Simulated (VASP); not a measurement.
# NbC (Niobocarbide) (Fm-3m) in VASP: settings compared, part 2 of 2

VASP 6.6.1. Earlier steps stand in the parts before.

## 4. Single point, LDA

This run uses another cell than the first one, of 10.93 Å³/atom, 1.043 times its volume.

INCAR

```
SYSTEM = NbC
ALGO = Normal
EDIFF = 1E-6
ENCUT = 600
GGA_COMPAT = .FALSE.
ISIF = 2
ISMEAR = -1
LASPH = .TRUE.
LCHARG = .FALSE.
LREAL = .FALSE.
LWAVE = .FALSE.
NBANDS = 16
NELM = 120
PREC = Accurate
SIGMA = 0.05
```

KPOINTS

```
k-points
0
G
  10 10 10
  0 0 0
```

POSCAR

```
NbC
1.0
    0.0000000000      2.2195525683      2.2195525683
    2.2195525683      0.0000000000      2.2195525683
    2.2195525683      2.2195525683      0.0000000000
Nb C
1 1
Direct
    0.0000000000      0.0000000000      0.0000000000
    0.5000000000      0.5000000000      0.5000000000
```

Potentials or basis: VASP PAW LDA potentials, release 64 (Nb_sv, C).

Run with:

```console
$ cat potpaw_LDA.64/Nb_sv/POTCAR potpaw_LDA.64/C/POTCAR > POTCAR
$ mpirun -np 1 vasp_std > vasp.out
```

OUTCAR:

```text
SYSTEM = NbC
   EDIFF = 1E-6
   ENCUT = 600
   ISIF = 2
   ISMEAR = -1
   LASPH = .TRUE.
   LREAL = .FALSE.
   NELM = 120
   PREC = Accurate

 ion  position               nearest neighbor table
   1  0.000  0.000  0.000-   2 2.22   2 2.22   2 2.22   2 2.22   2 2.22   2 2.22
   2  0.500  0.500  0.500-   1 2.22   1 2.22   1 2.22   1 2.22   1 2.22   1 2.22

  LATTYP: Found a face centered cubic cell.
 ALAT       =     4.4391051366

  Lattice vectors:

 A1 = (   0.0000000000,   2.2195525683,   2.2195525683)
 A2 = (   2.2195525683,   0.0000000000,   2.2195525683)
 A3 = (   2.2195525683,   2.2195525683,   0.0000000000)

Analysis of symmetry for initial positions (statically):
=====================================================================
 Subroutine PRICEL returns:
 Original cell was already a primitive cell.

 Routine SETGRP: Setting up the symmetry group for a
 face centered cubic supercell.

 Subroutine GETGRP returns: Found 48 space group operations
 (whereof 48 operations were pure point group operations)
 out of a pool of 48 trial point group operations.

The static configuration has the point symmetry O_h .

Analysis of symmetry for dynamics (positions and initial velocities):
=====================================================================
 Subroutine PRICEL returns:
 Original cell was already a primitive cell.

 Routine SETGRP: Setting up the symmetry group for a
 face centered cubic supercell.

 Subroutine GETGRP returns: Found 48 space group operations
 (whereof 48 operations were pure point group operations)
 out of a pool of 48 trial point group operations.

The dynamic configuration has the point symmetry O_h .

 Subroutine INISYM returns: Found 48 space group operations
 (whereof 48 operations are pure point group operations),
 and found     1 'primitive' translations

----------------------------------------------------------------------------------------

                                     Primitive cell

  volume of cell :      21.8689

  direct lattice vectors                    reciprocal lattice vectors
     0.000000000  2.219552568  2.219552568    -0.225270628  0.225270628  0.225270628
     2.219552568  0.000000000  2.219552568     0.225270628 -0.225270628  0.225270628
     2.219552568  2.219552568  0.000000000     0.225270628  0.225270628 -0.225270628

  length of vectors
     3.138921344  3.138921344  3.138921344     0.390180172  0.390180172  0.390180172

  position of ions in fractional coordinates (direct lattice)
     0.000000000  0.000000000  0.000000000
     0.500000000  0.500000000  0.500000000

  ion indices of the primitive-cell ions
   primitive index   ion index
                 1           1
                 2           2

----------------------------------------------------------------------------------------

 KPOINTS: k-points

Automatic generation of k-mesh.
 Grid dimensions read from file:
 generate k-points for:   10   10   10

 Generating k-lattice:

  Cartesian coordinates                     Fractional coordinates (reciprocal lattice)
    -0.022527063  0.022527063  0.022527063     0.100000000  0.000000000  0.000000000
     0.022527063 -0.022527063  0.022527063     0.000000000  0.100000000  0.000000000
     0.022527063  0.022527063 -0.022527063     0.000000000  0.000000000  0.100000000

  Length of vectors
     0.039018017  0.039018017  0.039018017

  Shift w.r.t. Gamma in fractional coordinates (k-lattice)
     0.000000000  0.000000000  0.000000000

 Subroutine IBZKPT returns following result:
 ===========================================

 Found     47 irreducible k-points:

 Following reciprocal coordinates:
            Coordinates               Weight
  0.000000  0.000000  0.000000      1.000000
  0.100000  0.000000  0.000000      8.000000
  0.200000  0.000000  0.000000      8.000000
  0.300000  0.000000  0.000000      8.000000
  0.400000  0.000000  0.000000      8.000000
  0.500000  0.000000  0.000000      4.000000
[... 16 lines left out ...]
  0.300000  0.300000  0.000000      6.000000
  0.400000  0.300000  0.000000     24.000000
 [... further k-points ...]
   k-points           NKPTS =     47   k-points in BZ     NKDIM =     47   number of bands    NBANDS=     16
   number of dos      NEDOS =    301   number of ions     NIONS =      2
   total plane-waves  NPLWV =  21952
   dimension x,y,z NGX =    28 NGY =   28 NGZ =   28
   dimension x,y,z NGXF=    56 NGYF=   56 NGZF=   56
   ions per type =               1   1
   NGX,Y,Z   is equivalent  to a cutoff of  14.83, 14.83, 14.83 a.u.
   NGXF,Y,Z  is equivalent  to a cutoff of  29.66, 29.66, 29.66 a.u.
 SYSTEM =  NbC
   PREC   = accura    normal or accurate (medium, high low for compatibility)
   ISTART =      0    job   : 0-new  1-cont  2-samecut
   ICHARG =      2    charge: 1-file 2-atom 10-const
   ISPIN  =      1    spin polarized calculation?
   LNONCOLLINEAR =      F non collinear calculations
   LSORBIT =      F    spin-orbit coupling
   LASPH  =      T    aspherical Exc in radial PAW
   ENCUT  =  600.0 eV  44.10 Ry    6.64 a.u.   6.27  6.27  6.27*2*pi/ulx,y,z
   NELM   =    120;   NELMIN=  2; NELMDL= -5     # of ELM steps
   EDIFF  = 0.1E-05   stopping-criterion for ELM
   LREAL  =      F    real-space projection
   EDIFFG = 0.1E-04   stopping-criterion for IOM
   NSW    =      0    number of steps for IOM
   IBRION =     -1    ionic relax: 0-MD 1-quasi-New 2-CG
   NFREE  =      0    steps in history (QN), initial steepest desc. (CG)
   ISIF   =      2    stress and relaxation
   ISYM   =      2    0-nonsym 1-usesym 2-fastsym
   POTIM  = 0.5000    time-step for ionic-motion
   TEBEG  =    0.0;   TEEND  =   0.0 temperature during run
   PSTRESS=    0.0 pullay stress
   NELECT =      17.0000    total number of electrons
   NUPDOWN=      -1.0000    fix difference up-down
   EMIN   =  10.00;   EMAX   =-10.00  energy-range for DOS
   EFERMI =   0.00;   METHOD = LEGACY
   ISMEAR =    -1;   SIGMA  =   0.05  broadening in eV -4-tet -1-fermi 0-gaus
   EFERMI_NEDOS =   21; number of points for ismear=-14 and -15
   IALGO  =     38    algorithm
   IMIX   =      4    mixing-type and parameters
     AMIX     =   0.40;   BMIX     =  1.00
     AMIX_MAG =   1.60;   BMIX_MAG =  1.00
  volume/ion in A,a.u.               =      10.93        73.79
  Fermi-wavevector in a.u.,A,eV,Ry     =   1.505274  2.844556 30.828779  2.265851
  Thomas-Fermi vector in A             =   2.616145
   LORBIT       =      0    0 simple, 1 ext, 2 COOP (PROOUT), +10 PAW based schemes
   GGA     = CA    functional components
   LHFCALC =     F    Hartree Fock is set to
   AEXX    =    0.0000 exact exchange contribution
   IVDW    =     0    specifies the selected vdW correction
   LEPSILON=     F    determine dielectric tensor
   LRPA    =     F    only Hartree local field effects (RPA)
 non-spin polarized calculation
  energy-cutoff  :      600.00
  volume of cell :       21.87
 maximum number of plane-waves:       745
 NGX is ok and might be reduce to    28
   NGX = 13   NGY = 13   NGZ = 13

 number of electron      17.0000001 magnetization

 Free energy of the ion-electron system (eV)
  ---------------------------------------------------
  ext. energy  EPLUGINS =         0.00000000
  ---------------------------------------------------
  free energy    TOTEN  =       -22.65612024 eV

  energy without entropy =      -22.65329642  energy(sigma->0) =      -22.65470833

 E-fermi :  12.6588     XC(G=0): -13.3980

 val. band max:       12.5564366942   @ k =  -0.4000   0.4000   0.1000
 cond. band min:      12.8072536929   @ k =  -0.2000   0.2000   0.0000
 fundamental gap:      0.2508169987
 Fermi energy:        12.6587515913

 k-point     1 :       0.0000    0.0000    0.0000
  band No.  band energies     occupation
      1     -42.6634      2.00000
      2     -18.5216      2.00000
      3     -18.5216      2.00000
      4     -18.5216      2.00000
      5      -0.6623      2.00000
      6      11.3556      2.00000
[... 8 lines left out ...]
     15      22.7280      0.00000
     16      35.4403      0.00000
[... 419 lines left out ...]
 k-point    24 :       0.4000    0.3000    0.0000
  band No.  band energies     occupation
      1     -42.5345      2.00000
      2     -19.1885      2.00000
      3     -18.7893      2.00000
      4     -18.7608      2.00000
      5       1.0995      2.00000
      6       7.4991      2.00000
[... 8 lines left out ...]
     15      25.5874      0.00000
     16      28.3932      0.00000

 [... further k-points ...]

------------------------ aborting loop because EDIFF is reached ----------------------------------------

  FORCE on cell =-STRESS in cart. coord.  units (eV):
  Direction    XX          YY          ZZ          XY          YZ          ZX
  --------------------------------------------------------------------------------------
  -------------------------------------------------------------------------------------
  Total       -0.4000163     -0.4000163     -0.4000163     -0.0000000      0.0000000      0.0000000
  in kB      -29.3063679    -29.3063679    -29.3063679     -0.0000000      0.0000000      0.0000000
  external PRESSURE =     -29.3063679 kB  Pullay stress =       0.0000000 kB

 VOLUME and BASIS-vectors are now :
 -----------------------------------------------------------------------------
  energy-cutoff  :      600.00
  volume of cell :       21.87
      direct lattice vectors                 reciprocal lattice vectors
     0.000000000  2.219552568  2.219552568    -0.225270628  0.225270628  0.225270628
     2.219552568  0.000000000  2.219552568     0.225270628 -0.225270628  0.225270628
     2.219552568  2.219552568  0.000000000     0.225270628  0.225270628 -0.225270628

 POSITION                                       TOTAL-FORCE (eV/Angst)
 -----------------------------------------------------------------------------------
      0.00000      0.00000      0.00000         0.000000      0.000000      0.000000
      2.21955      2.21955      2.21955         0.000000      0.000000     -0.000000
 -----------------------------------------------------------------------------------
    total drift:                               -0.000000      0.000000      0.000000

  FREE ENERGIE OF THE ION-ELECTRON SYSTEM (eV)
  ---------------------------------------------------
  free  energy   TOTEN  =       -22.6561202437 eV

  energy  without entropy=      -22.6532964161  energy(sigma->0) =      -22.65470833
```

OSZICAR:

```text
N       E                     dE             d eps       ncg     rms          rms(c)
DAV:   1     0.155803538761E+03    0.15580E+03   -0.94181E+03  1504   0.120E+03
DAV:   2    -0.185381894072E+02   -0.17434E+03   -0.16357E+03  1744   0.413E+02
DAV:   3    -0.260689900736E+02   -0.75308E+01   -0.73287E+01  2208   0.785E+01
DAV:   4    -0.264068044980E+02   -0.33781E+00   -0.33686E+00  1944   0.145E+01
DAV:   5    -0.264190124363E+02   -0.12208E-01   -0.12206E-01  2264   0.267E+00    0.132E+01
DAV:   6    -0.227950510565E+02    0.36240E+01   -0.77130E+00  2416   0.302E+01    0.371E+00
DAV:   7    -0.226754561786E+02    0.11959E+00   -0.59384E-01  2200   0.783E+00    0.257E+00
DAV:   8    -0.226689608882E+02    0.64953E-02   -0.16079E-01  2472   0.370E+00    0.166E+00
DAV:   9    -0.226559613977E+02    0.12999E-01   -0.29921E-02  2216   0.166E+00    0.229E-01
DAV:  10    -0.226561375280E+02   -0.17613E-03   -0.82197E-04  1712   0.311E-01    0.605E-02
DAV:  11    -0.226561209119E+02    0.16616E-04   -0.57932E-05  2168   0.706E-02    0.214E-02
DAV:  12    -0.226561202437E+02    0.66821E-06   -0.62193E-06  1768   0.211E-02
   1 F= -.22656120E+02 E0= -.22654708E+02  d E =-.282383E-02
```

Run time: 22 s. Hardware: 1 thread of Intel Xeon 6975P-C, shared host; peak memory 0.15 GiB.

What came out:

```
Free energy : -22.6561 eV
Pressure    : -2.9 GPa
```

Levels at points of the mesh, in eV from the Fermi level:
```csv
k point,band 5,band 6,band 7,band 8,band 9,band 10,band 11,band 12,band 13,band 14
"(0.00, 0.00, 0.00)",-13.32,-1.30,-1.30,-1.30,-0.15,-0.15,-0.15,0.43,0.43,8.05
"(0.50, 0.00, 0.00)",-9.47,-7.60,-5.15,-5.15,2.26,2.26,3.73,5.96,9.21,9.21
"(0.50, 0.50, 0.00)",-11.98,-4.24,-3.73,-1.21,-1.21,2.13,3.40,3.40,6.87,10.30
```

## 5. Single point, PBE

This run uses another cell than the first one, of 10.93 Å³/atom, 1.043 times its volume.

INCAR

```
SYSTEM = NbC
  PREC = Accurate
  ENCUT = 600
  EDIFF = 1E-6
  ISMEAR = -1
  SIGMA = 0.05
  LREAL = .FALSE.
  LASPH = .TRUE.
  NELM = 120
  ALGO = Normal
  ISIF = 2
  LWAVE = .FALSE.
  LCHARG = .FALSE.
  GGA = PE
  NBANDS = 16
  GGA_COMPAT = .FALSE.
```

KPOINTS

```
Automatic mesh
0
G
  10 10 10
  0 0 0
```

POSCAR is that of step 4.

Potentials or basis: VASP PAW PBE potentials, release 64 (Nb_sv, C).

Run with:

```console
$ cat potpaw_PBE.64/Nb_sv/POTCAR potpaw_PBE.64/C/POTCAR > POTCAR
$ mpirun -np 1 vasp_std > vasp.out
```

Wall time 23 s (1 thread of Intel Xeon 6975P-C, shared host); peak memory 0.17 GiB.

Results (log left out):

* Free energy: -20.5399 eV
* Pressure: 9.1 GPa

Levels at points of the mesh, in eV from the Fermi level:
```
           k point  band 5  band 6  band 7  band 8  band 9  band 10  band 11  band 12  band 13  band 14
(0.00, 0.00, 0.00)  -13.49   -1.28   -1.28   -1.28   -0.17    -0.17    -0.17     0.44     0.44     7.93
(0.50, 0.00, 0.00)   -9.71   -7.62   -5.16   -5.16    2.28     2.28     3.74     5.91     9.22     9.22
(0.50, 0.50, 0.00)  -12.16   -4.22   -3.78   -1.25   -1.25     2.12     3.41     3.41     6.78    10.34
```

## 6. Single point, LDA

This run uses another cell than the first one, of 11.16 Å³/atom, 1.064 times its volume.

INCAR

```
SYSTEM = NbC
  ALGO = Normal
  EDIFF = 1E-6
  ENCUT = 600
  GGA = CA
  GGA_COMPAT = .False.
  ISIF = 2
  ISMEAR = -1
  LASPH = .True.
  LCHARG = .False.
  LREAL = .False.
  LWAVE = .False.
  NBANDS = 16
  NELM = 120
  PREC = Accurate
  SIGMA = 0.05
```

KPOINTS

```
k-points
0
Gamma
  10 10 10
  0 0 0
```

POSCAR

```
NbC
1.0
    0.0000000000      2.2345500000      2.2345500000
    2.2345500000      0.0000000000      2.2345500000
    2.2345500000      2.2345500000      0.0000000000
Nb C
1 1
Direct
    0.0000000000      0.0000000000      0.0000000000
    0.5000000000      0.5000000000      0.5000000000
```

Potentials or basis: VASP PAW LDA potentials, release 64 (Nb_sv, C).

Run with:

```console
$ cat potpaw_LDA.64/Nb_sv/POTCAR potpaw_LDA.64/C/POTCAR > POTCAR
$ mpirun -np 1 vasp_std > vasp.out
```

Run time: 23 s. Hardware: 1 thread of Intel Xeon 6975P-C, shared host; peak memory 0.15 GiB.

Results (log left out):

- Free energy: -22.6400 eV
- Pressure: -9.1 GPa

Levels at points of the mesh, in eV from the Fermi level:
| k point | band 7 | band 8 | band 9 | band 10 | band 11 | band 12 |
| --- | --- | --- | --- | --- | --- | --- |
| (0.00, 0.00, 0.00) | -1.27 | -1.27 | -0.14 | -0.14 | -0.14 | 0.41 |
| (0.50, 0.00, 0.00) | -5.05 | -5.05 | 2.19 | 2.19 | 3.62 | 5.90 |
| (0.50, 0.50, 0.00) | -3.73 | -1.21 | -1.21 | 2.06 | 3.29 | 3.29 |

## 7. Overview

```csv
level,potentials or basis,cell,gap on the mesh (eV),pressure (GPa)
PBE,"VASP PAW PBE potentials, release 64 (Nb_sv, C)","a = 3.096 Å, angles 60.0°, 2 atoms",none,24.6
LDA,"VASP PAW LDA potentials, release 64 (Nb_sv, C)","a = 3.117 Å, angles 60.0°, 2 atoms",none,4.1
LDA,"VASP PAW LDA potentials, release 64 (Nb_sv, C)","a = 3.139 Å, angles 60.0°, 2 atoms",none,-2.9
PBE,"VASP PAW PBE potentials, release 64 (Nb_sv, C)","a = 3.139 Å, angles 60.0°, 2 atoms",none,9.1
LDA,"VASP PAW LDA potentials, release 64 (Nb_sv, C)","a = 3.160 Å, angles 60.0°, 2 atoms",none,-9.1
```

Alike in all rows: task single point; no spin polarisation; k mesh 10 × 10 × 10; cutoff (eV) 600; smearing fermi-dirac 0.05 eV.

Total energies depend on the potentials used, so only differences within one code and one set of settings carry meaning.
